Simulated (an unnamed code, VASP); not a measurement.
Two plane-wave programs on W7C8

```
CELL_PARAMETERS angstrom
5.84415 0.00000 0.00000
-2.92207 5.06118 0.00000
0.00000 0.00000 5.69265
ATOMIC_POSITIONS crystal
W 0.99892 0.99887 0.00032
W 0.50413 0.49367 0.50032
W 0.00048 0.49965 0.00032
W 0.98852 0.49366 0.50032
W 0.49814 0.99731 0.00032
W 0.50411 0.00927 0.50032
W 0.49814 0.49964 0.00032
C 0.34678 0.17280 0.24003
C 0.34679 0.17280 0.76063
C 0.33225 0.66554 0.26413
C 0.33225 0.66553 0.73650
C 0.82498 0.17280 0.24002
C 0.82498 0.17281 0.76063
C 0.82498 0.65099 0.24002
C 0.82498 0.65099 0.76063
```

Alike in both runs: functional PBE; k mesh 4 × 4 × 3; occupations methfessel-paxton of order 1, width 0.1 eV; no spin polarisation.

The unnamed code relaxed the structure, and its values are those at the end. VASP's run is a single point on that final structure, the one shown.

```csv
,VASP,unnamed code
version,VASP 6.6.1,unnamed code
potentials or method,"VASP PAW PBE potentials, release 64 (W_sv, C)",plane-wave PAW DFT
plane-wave cutoff (eV),520,420
valence electrons in the cell,130,130
```

```csv
,VASP,unnamed code,unnamed code less VASP
rms of the force components (eV/Å),0.012,0.000,-0.0112
```

The k mesh is coarse, so the values compare programs but aren't converged. Spin-orbit coupling is off throughout.

How long it took:

- unnamed code: 18 s of wall time on 8 threads of an Arm Neoverse V2, started by `dft run input.yaml --threads 8 --pin off --max-ram 19783MiB --backend cpu --events-out ev --progress --plain --runs-dir out`.

Each run was timed once on a shared host, so it is rough. The unnamed code's time covers its whole relaxation, of 6 steps. The unnamed code was a development build.
